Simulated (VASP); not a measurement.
# As (R-3m) in VASP: further runs

As is run at these levels: r2SCAN; tasks: single point.

All numbers are computed with VASP 6.6.1; they aren't measurements. Logs are shortened: lines on timing, memory, paths and dates and some standing lists are left out, and cuts for length are marked.

## Step 1: The cell of the first run

The structure is trigonal, space group R-3m (No. 166). The conventional cell has a = 3.542 Å, b = 3.542 Å, c = 14.958 Å, α = 90.00°, β = 90.00°, γ = 120.00°. As (site symmetry 3m) has 3 As at 2.45 Å within 3.2 Å.

## Step 2: Single point, r2SCAN (27.08 Å³/atom)

The input, POSCAR:

```
As
1.0
    1.7708139523      1.0223799121      4.9860211025
   -1.7708139523      1.0223799121      4.9860211025
    0.0000000000     -2.0447598241      4.9860211025
As
2
Direct
    0.7883407894      0.7883407894      0.7883407894
    0.2116592106      0.2116592106      0.2116592106
```

The input, INCAR.step1:

```
SYSTEM = As
PREC = Accurate
ENCUT = 520
ISMEAR = -1
SIGMA = 0.1
LREAL = .FALSE.
LASPH = .TRUE.
NELM = 60
NBANDS = 12
GGA = PE
ALGO = Normal
EDIFF = 1E-4
LWAVE = .TRUE.
LCHARG = .FALSE.
```

The input, INCAR.step2:

```
SYSTEM = As
PREC = Accurate
ENCUT = 520
EDIFF = 1E-7
ISMEAR = -1
SIGMA = 0.1
LREAL = .FALSE.
LASPH = .TRUE.
NELM = 60
ALGO = Normal
ISIF = 2
LWAVE = .FALSE.
LCHARG = .TRUE.
METAGGA = R2SCAN
LMIXTAU = .TRUE.
LELF = .TRUE.
LVHAR = .TRUE.
NBANDS = 12
ISTART = 1
```

The input, KPOINTS:

```
regular mesh
0
G
  17 17 17
  0 0 0
```

Potentials or basis: VASP PAW PBE potentials, release 64 (As).

Command:

```sh
> cat potpaw_PBE.64/As/POTCAR > POTCAR
> cp INCAR.step1 INCAR
> mpirun -np 1 vasp_std > vasp.out
> cp INCAR.step2 INCAR
> mpirun -np 1 vasp_std > vasp.out
```

OUTCAR:

```text
SYSTEM = As
   PREC = Accurate
   ENCUT = 520
   EDIFF = 1E-7
   ISMEAR = -1
   LREAL = .FALSE.
   LASPH = .TRUE.
   NELM = 60
   ISIF = 2
   METAGGA = R2SCAN
   ISTART = 1

 ion  position               nearest neighbor table
   1  0.788  0.788  0.788-   2 2.45   2 2.45   2 2.45
   2  0.212  0.212  0.212-   1 2.45   1 2.45   1 2.45

  LATTYP: Found a trigonal (rhomboedric) cell.
 ALAT       =     5.3890118921
 COS(alpha) =     0.7840478252

  Lattice vectors:

 A1 = (   1.7708139523,   1.0223799121,   4.9860211025)
 A2 = (  -1.7708139523,   1.0223799121,   4.9860211025)
 A3 = (   0.0000000000,  -2.0447598241,   4.9860211025)

Analysis of symmetry for initial positions (statically):
=====================================================================
 Subroutine PRICEL returns:
 Original cell was already a primitive cell.

 Routine SETGRP: Setting up the symmetry group for a
 trigonal (rhombohedral) supercell.

 Subroutine GETGRP returns: Found 12 space group operations
 (whereof 12 operations were pure point group operations)
 out of a pool of 12 trial point group operations.

The static configuration has the point symmetry D_3d.

Analysis of symmetry for dynamics (positions and initial velocities):
=====================================================================
 Subroutine PRICEL returns:
 Original cell was already a primitive cell.

 Routine SETGRP: Setting up the symmetry group for a
 trigonal (rhombohedral) supercell.

 Subroutine GETGRP returns: Found 12 space group operations
 (whereof 12 operations were pure point group operations)
 out of a pool of 12 trial point group operations.

The dynamic configuration has the point symmetry D_3d.

 Subroutine INISYM returns: Found 12 space group operations
 (whereof 12 operations are pure point group operations),
 and found     1 'primitive' translations

----------------------------------------------------------------------------------------

                                     Primitive cell

  volume of cell :      54.1615

  direct lattice vectors                    reciprocal lattice vectors
     1.770813952  1.022379912  4.986021102     0.282356031  0.163018331  0.066853575
    -1.770813952  1.022379912  4.986021102    -0.282356031  0.163018331  0.066853575
     0.000000000 -2.044759824  4.986021102     0.000000000 -0.326036662  0.066853575

  length of vectors
     5.389011892  5.389011892  5.389011892     0.332820229  0.332820229  0.332820229

  position of ions in fractional coordinates (direct lattice)
     0.788340789  0.788340789  0.788340789
     0.211659211  0.211659211  0.211659211

  ion indices of the primitive-cell ions
   primitive index   ion index
                 1           1
                 2           2

----------------------------------------------------------------------------------------

 KPOINTS: regular mesh

Automatic generation of k-mesh.
 Grid dimensions read from file:
 generate k-points for:   17   17   17

 Generating k-lattice:

  Cartesian coordinates                     Fractional coordinates (reciprocal lattice)
     0.016609178  0.009589314  0.003932563     0.058823529  0.000000000  0.000000000
    -0.016609178  0.009589314  0.003932563     0.000000000  0.058823529  0.000000000
     0.000000000 -0.019178627  0.003932563     0.000000000  0.000000000  0.058823529

  Length of vectors
     0.019577661  0.019577661  0.019577661

  Shift w.r.t. Gamma in fractional coordinates (k-lattice)
     0.000000000  0.000000000  0.000000000

 Subroutine IBZKPT returns following result:
 ===========================================

 Found    489 irreducible k-points:

 Following reciprocal coordinates:
            Coordinates               Weight
  0.000000  0.000000  0.000000      1.000000
  0.058824  0.000000  0.000000      6.000000
  0.117647 -0.000000  0.000000      6.000000
  0.176471  0.000000  0.000000      6.000000
  0.235294 -0.000000  0.000000      6.000000
  0.294118 -0.000000  0.000000      6.000000
[... 16 lines left out ...]
 -0.176471  0.058824 -0.000000     12.000000
 -0.117647  0.058824 -0.000000     12.000000
 [... further k-points ...]
   k-points           NKPTS =    489   k-points in BZ     NKDIM =    489   number of bands    NBANDS=     12
   number of dos      NEDOS =    301   number of ions     NIONS =      2
   total plane-waves  NPLWV =  64000
   dimension x,y,z NGX =    40 NGY =   40 NGZ =   40
   dimension x,y,z NGXF=    80 NGYF=   80 NGZF=   80
   ions per type =               2
   NGX,Y,Z   is equivalent  to a cutoff of  12.34, 12.34, 12.34 a.u.
   NGXF,Y,Z  is equivalent  to a cutoff of  24.68, 24.68, 24.68 a.u.
 SYSTEM =  As
   PREC   = accura    normal or accurate (medium, high low for compatibility)
   ISTART =      1    job   : 0-new  1-cont  2-samecut
   ICHARG =      0    charge: 1-file 2-atom 10-const
   ISPIN  =      1    spin polarized calculation?
   LNONCOLLINEAR =      F non collinear calculations
   LSORBIT =      F    spin-orbit coupling
   LASPH  =      T    aspherical Exc in radial PAW
   ENCUT  =  520.0 eV  38.22 Ry    6.18 a.u.  10.02 10.02 10.02*2*pi/ulx,y,z
   NELM   =     60;   NELMIN=  2; NELMDL=  0     # of ELM steps
   EDIFF  = 0.1E-06   stopping-criterion for ELM
   LREAL  =      F    real-space projection
   EDIFFG = 0.1E-05   stopping-criterion for IOM
   NSW    =      0    number of steps for IOM
   IBRION =     -1    ionic relax: 0-MD 1-quasi-New 2-CG
   NFREE  =      0    steps in history (QN), initial steepest desc. (CG)
   ISIF   =      2    stress and relaxation
   ISYM   =      2    0-nonsym 1-usesym 2-fastsym
   POTIM  = 0.5000    time-step for ionic-motion
   TEBEG  =    0.0;   TEEND  =   0.0 temperature during run
   PSTRESS=    0.0 pullay stress
   NELECT =      10.0000    total number of electrons
   NUPDOWN=      -1.0000    fix difference up-down
   EMIN   =  10.00;   EMAX   =-10.00  energy-range for DOS
   EFERMI =   0.00;   METHOD = LEGACY
   ISMEAR =    -1;   SIGMA  =   0.10  broadening in eV -4-tet -1-fermi 0-gaus
   EFERMI_NEDOS =   21; number of points for ismear=-14 and -15
   IALGO  =     38    algorithm
   IMIX   =      4    mixing-type and parameters
     AMIX     =   0.40;   BMIX     =  1.00
     AMIX_MAG =   1.60;   BMIX_MAG =  1.00
  volume/ion in A,a.u.               =      27.08       182.75
  Fermi-wavevector in a.u.,A,eV,Ry     =   0.932205  1.761611 11.823539  0.869006
  Thomas-Fermi vector in A             =   2.058778
   LORBIT       =      0    0 simple, 1 ext, 2 COOP (PROOUT), +10 PAW based schemes
   METAGGA = R2SCAN    functional components
   LHFCALC =     F    Hartree Fock is set to
   AEXX    =    0.0000 exact exchange contribution
   IVDW    =     0    specifies the selected vdW correction
   LEPSILON=     F    determine dielectric tensor
   LRPA    =     F    only Hartree local field effects (RPA)
 non-spin polarized calculation
  energy-cutoff  :      520.00
  volume of cell :       54.16
 maximum number of plane-waves:      1492
   NGX = 21   NGY = 21   NGZ = 21

 number of electron      10.0000000 magnetization

 Free energy of the ion-electron system (eV)
  ---------------------------------------------------
  ext. energy  EPLUGINS =         0.00000000
  ---------------------------------------------------
  free energy    TOTEN  =       -29.40059705 eV

  energy without entropy =      -29.39941943  energy(sigma->0) =      -29.40000824

 E-fermi :   3.3350     XC(G=0):  -9.0261

 val. band max:        3.0971981422   @ k =  -0.4706   0.4706   0.4706
 cond. band min:       3.5670392193   @ k =   0.3529   0.0000   0.0000
 fundamental gap:      0.4698410771
 Fermi energy:         3.3349732595

 k-point     1 :       0.0000    0.0000    0.0000
  band No.  band energies     occupation
      1     -12.4265      2.00000
      2      -4.7697      2.00000
      3       0.5500      2.00000
      4       2.0192      2.00000
      5       2.0192      2.00000
      6       5.0955      0.00000
      7       6.0685      0.00000
      8       6.0685      0.00000
      9      11.9219      0.00000
     10      12.7064      0.00000
     11      12.7064      0.00000
     12      13.1858      0.00000

 k-point     2 :       0.0588    0.0000    0.0000
  band No.  band energies     occupation
      1     -12.3750      2.00000
      2      -4.7695      2.00000
      3       0.5947      2.00000
      4       1.5418      2.00000
      5       1.9043      2.00000
      6       5.4442      0.00000
      7       6.0188      0.00000
      8       6.1863      0.00000
      9      11.5545      0.00000
     10      12.4398      0.00000
     11      12.6033      0.00000
     12      13.3246      0.00000

 k-point     3 :       0.1176   -0.0000    0.0000
  band No.  band energies     occupation
      1     -12.2210      2.00000
      2      -4.7839      2.00000
      3       0.5708      2.00000
      4       0.7492      2.00000
      5       1.6121      2.00000
      6       5.2853      0.00000
      7       6.4659      0.00000
      8       6.6239      0.00000
      9      10.6952      0.00000
     10      12.1702      0.00000
     11      12.4800      0.00000
     12      13.4158      0.00000
[... 286 lines left out ...]
 k-point    23 :      -0.1765    0.0588   -0.0000
  band No.  band energies     occupation
      1     -11.7682      2.00000
      2      -4.9523      2.00000
      3      -0.7605      2.00000
      4       0.8082      2.00000
      5       1.0025      2.00000
      6       4.7237      0.00000
      7       6.6175      0.00000
      8       7.2865      0.00000
      9       9.9670      0.00000
     10      11.7046      0.00000
     11      13.0313      0.00000
     12      14.3014      0.00000

 k-point    24 :      -0.1176    0.0588   -0.0000
  band No.  band energies     occupation
      1     -12.0700      2.00000
      2      -4.8019      2.00000
      3       0.0243      2.00000
      4       0.7997      2.00000
      5       1.2469      2.00000
      6       5.2777      0.00000
      7       6.2569      0.00000
      8       7.2164      0.00000
      9      10.1964      0.00000
     10      11.8670      0.00000
     11      12.8757      0.00000
     12      13.6122      0.00000

 [... further k-points ...]

------------------------ aborting loop because EDIFF is reached ----------------------------------------

  FORCE on cell =-STRESS in cart. coord.  units (eV):
  Direction    XX          YY          ZZ          XY          YZ          ZX
  --------------------------------------------------------------------------------------
  -------------------------------------------------------------------------------------
  Total        0.9428029      0.9428029      0.7687836      0.0000000      0.0000000      0.0000000
  in kB       27.8895101     27.8895101     22.7417613      0.0000000      0.0000000      0.0000000
  external PRESSURE =      26.1735938 kB  Pullay stress =       0.0000000 kB

 VOLUME and BASIS-vectors are now :
 -----------------------------------------------------------------------------
  energy-cutoff  :      520.00
  volume of cell :       54.16
      direct lattice vectors                 reciprocal lattice vectors
     1.770813952  1.022379912  4.986021102     0.282356031  0.163018331  0.066853575
    -1.770813952  1.022379912  4.986021102    -0.282356031  0.163018331  0.066853575
     0.000000000 -2.044759824  4.986021102     0.000000000 -0.326036662  0.066853575

 POSITION                                       TOTAL-FORCE (eV/Angst)
 -----------------------------------------------------------------------------------
      0.00000      0.00000     11.79205         0.000000     -0.000000     -0.495388
      0.00000      0.00000      3.16601         0.000000      0.000000      0.495388
 -----------------------------------------------------------------------------------
    total drift:                                0.000000      0.000000     -0.000000

  FREE ENERGIE OF THE ION-ELECTRON SYSTEM (eV)
  ---------------------------------------------------
  free  energy   TOTEN  =       -29.4005970534 eV

  energy  without entropy=      -29.3994194285  energy(sigma->0) =      -29.40000824
```

Run time: 19 min. Hardware: 1 thread of Intel Xeon Platinum 8488C (Sapphire Rapids), shared host; peak memory 0.46 GiB.

Results:

| Property | Result |
| --- | --- |
| Free energy | -29.4006 eV |
| Pressure | 2.6 GPa |
| Largest force | 0.495 eV/Å |

Forces on the atoms (eV/Å):
```
As   0.000  0.000 -0.495
As   0.000  0.000  0.495
```

Stress tensor (GPa, compression positive):
```
2.79 0.00 0.00
0.00 2.79 0.00
0.00 0.00 2.27
```

Levels at points of the mesh, in eV from the Fermi level:
```
           k point  band 2  band 3  band 4  band 5  band 6  band 7  band 8  band 9
(0.00, 0.00, 0.00)   -8.10   -2.78   -1.32   -1.32    1.76    2.73    2.73    8.59
```

Caveat: the PAW data sets were made with another functional, which shifts forces and pressure a little.

## Step 3: Single point, r2SCAN

This run uses another cell than the first one, of 28.21 Å³/atom.

The input, POSCAR:

```
As
1.0
    1.7950746924      1.0363868569      5.0543312499
   -1.7950746924      1.0363868569      5.0543312499
    0.0000000000     -2.0727737138      5.0543312499
As
2
Direct
    0.7883407894      0.7883407894      0.7883407894
    0.2116592106      0.2116592106      0.2116592106
```

The input, INCAR.step1:

```
SYSTEM = As
ALGO = Normal
EDIFF = 1E-4
ENCUT = 520
GGA = PE
ISMEAR = -1
LASPH = .True.
LCHARG = .False.
LREAL = .False.
LWAVE = .True.
NBANDS = 12
NELM = 100
PREC = Accurate
SIGMA = 0.1
```

The input, INCAR.step2:

```
SYSTEM = As
ALGO = Normal
EDIFF = 1E-6
ENCUT = 520
ISIF = 2
ISMEAR = -1
ISTART = 1
LASPH = .True.
LCHARG = .True.
LELF = .True.
LMIXTAU = .True.
LREAL = .False.
LVHAR = .True.
LWAVE = .False.
METAGGA = R2SCAN
NBANDS = 12
NELM = 100
PREC = Accurate
SIGMA = 0.1
```

The input, KPOINTS:

```
k-points
0
Gamma
  17 17 17
  0 0 0
```

Potentials or basis: VASP PAW PBE potentials, release 64 (As).

Command:

```sh
> cat potpaw_PBE.64/As/POTCAR > POTCAR
> cp INCAR.step1 INCAR
> mpirun -np 1 vasp_std > vasp.out
> cp INCAR.step2 INCAR
> mpirun -np 1 vasp_std > vasp.out
```

OUTCAR:

```text
SYSTEM = As
   EDIFF = 1E-6
   ENCUT = 520
   ISIF = 2
   ISMEAR = -1
   ISTART = 1
   LASPH = .True.
   LREAL = .False.
   METAGGA = R2SCAN
   NELM = 100
   PREC = Accurate

 ion  position               nearest neighbor table
   1  0.788  0.788  0.788-   2 2.48   2 2.48   2 2.48
   2  0.212  0.212  0.212-   1 2.48   1 2.48   1 2.48

  LATTYP: Found a trigonal (rhomboedric) cell.
 ALAT       =     5.4628431473
 COS(alpha) =     0.7840478252

  Lattice vectors:

 A1 = (   1.7950746924,   1.0363868569,   5.0543312499)
 A2 = (  -1.7950746924,   1.0363868569,   5.0543312499)
 A3 = (   0.0000000000,  -2.0727737138,   5.0543312499)

Analysis of symmetry for initial positions (statically):
=====================================================================
 Subroutine PRICEL returns:
 Original cell was already a primitive cell.

 Routine SETGRP: Setting up the symmetry group for a
 trigonal (rhombohedral) supercell.

 Subroutine GETGRP returns: Found 12 space group operations
 (whereof 12 operations were pure point group operations)
 out of a pool of 12 trial point group operations.

The static configuration has the point symmetry D_3d.
[... 173 lines left out ...]
      4       1.7011      1.99999
      5       1.7011      1.99999
      6       4.5937      0.00000
      7       5.6368      0.00000
      8       5.6368      0.00000
      9      11.2406      0.00000
     10      12.2817      0.00000
     11      12.2817      0.00000
     12      12.7824      0.00000
[... 331 lines left out ...]
 k-point    24 :      -0.1176    0.0588   -0.0000
  band No.  band energies     occupation
      1     -12.0799      2.00000
      2      -5.1700      2.00000
      3      -0.1908      2.00000
      4       0.5830      2.00000
      5       0.9722      2.00000
      6       4.8520      0.00000
      7       5.7825      0.00000
      8       6.6714      0.00000
      9       9.8306      0.00000
     10      11.4423      0.00000
     11      12.3821      0.00000
     12      13.0006      0.00000

 [... further k-points ...]

------------------------ aborting loop because EDIFF is reached ----------------------------------------

  FORCE on cell =-STRESS in cart. coord.  units (eV):
  Direction    XX          YY          ZZ          XY          YZ          ZX
  --------------------------------------------------------------------------------------
  -------------------------------------------------------------------------------------
  Total        0.0219058      0.0219058      0.0905488      0.0000000      0.0000000      0.0000000
  in kB        0.6220871      0.6220871      2.5714249      0.0000000      0.0000000      0.0000000
  external PRESSURE =       1.2718664 kB  Pullay stress =       0.0000000 kB

 VOLUME and BASIS-vectors are now :
 -----------------------------------------------------------------------------
  energy-cutoff  :      520.00
  volume of cell :       56.42
      direct lattice vectors                 reciprocal lattice vectors
     1.795074692  1.036386857  5.054331250     0.278539942  0.160815110  0.065950037
    -1.795074692  1.036386857  5.054331250    -0.278539942  0.160815110  0.065950037
     0.000000000 -2.072773714  5.054331250     0.000000000 -0.321630221  0.065950037

 POSITION                                       TOTAL-FORCE (eV/Angst)
 -----------------------------------------------------------------------------------
      0.00000      0.00000     11.95361         0.000000     -0.000000     -0.062158
      0.00000      0.00000      3.20939         0.000000      0.000000      0.062158
 -----------------------------------------------------------------------------------
    total drift:                               -0.000000      0.000000     -0.000000

  FREE ENERGIE OF THE ION-ELECTRON SYSTEM (eV)
  ---------------------------------------------------
  free  energy   TOTEN  =       -29.4194127669 eV

  energy  without entropy=      -29.4184585947  energy(sigma->0) =      -29.41893568
```

OUTCAR.step1:

```text
SYSTEM = As
   EDIFF = 1E-4
   ENCUT = 520
   GGA = PE
   ISMEAR = -1
   LASPH = .True.
   LREAL = .False.
[... 581 lines left out ...]
      0.00000      0.00000     11.95361         0.000000      0.000000     -0.449333
      0.00000      0.00000      3.20939         0.000000     -0.000000      0.449333
 -----------------------------------------------------------------------------------
    total drift:                               -0.000000      0.000000     -0.000000

  FREE ENERGIE OF THE ION-ELECTRON SYSTEM (eV)
  ---------------------------------------------------
  free  energy   TOTEN  =        -9.3188854013 eV

  energy  without entropy=       -9.3164966532  energy(sigma->0) =       -9.31769103
```

OSZICAR.step1:

```text
N       E                     dE             d eps       ncg     rms          rms(c)
DAV:   1     0.327755265054E+02    0.32776E+02   -0.39882E+03 11736   0.671E+02
DAV:   2    -0.728934570636E+01   -0.40065E+02   -0.38176E+02 15844   0.107E+02
DAV:   3    -0.935602222351E+01   -0.20667E+01   -0.20601E+01 15148   0.264E+01
DAV:   4    -0.937152762110E+01   -0.15505E-01   -0.15504E-01 13068   0.263E+00
DAV:   5    -0.937161606707E+01   -0.88446E-04   -0.88445E-04 14768   0.208E-01    0.340E+00
DAV:   6    -0.933542595153E+01    0.36190E-01   -0.15826E-02 13024   0.673E-01    0.204E+00
DAV:   7    -0.931822153194E+01    0.17204E-01   -0.33174E-02 13584   0.995E-01    0.113E-01
DAV:   8    -0.931876469095E+01   -0.54316E-03   -0.12691E-03 12800   0.188E-01    0.335E-02
DAV:   9    -0.931887742509E+01   -0.11273E-03   -0.10440E-04 13768   0.626E-02    0.203E-02
DAV:  10    -0.931888540135E+01   -0.79763E-05   -0.93104E-06  7248   0.181E-02
   1 F= -.93188854E+01 E0= -.93176910E+01  d E =-.238875E-02
```

It took 21 min on 1 thread of Intel Xeon Platinum 8488C (Sapphire Rapids), shared host; peak memory 0.48 GiB.

What came out:

- Free energy: -29.4194 eV
- Pressure: 0.1 GPa
- Largest force: 0.062 eV/Å

Forces on the atoms (eV/Å):
```
As   0.000  0.000 -0.062
As   0.000  0.000  0.062
```

Levels at points of the mesh, in eV from the Fermi level:
| k point | band 1 | band 2 | band 3 | band 4 | band 5 | band 6 | band 7 | band 8 | band 9 | band 10 |
| --- | --- | --- | --- | --- | --- | --- | --- | --- | --- | --- |
| (0.00, 0.00, 0.00) | -15.40 | -8.09 | -2.63 | -1.28 | -1.28 | 1.61 | 2.65 | 2.65 | 8.26 | 9.30 |

Caveat: the PAW data sets were made with another functional, which shifts forces and pressure a little.
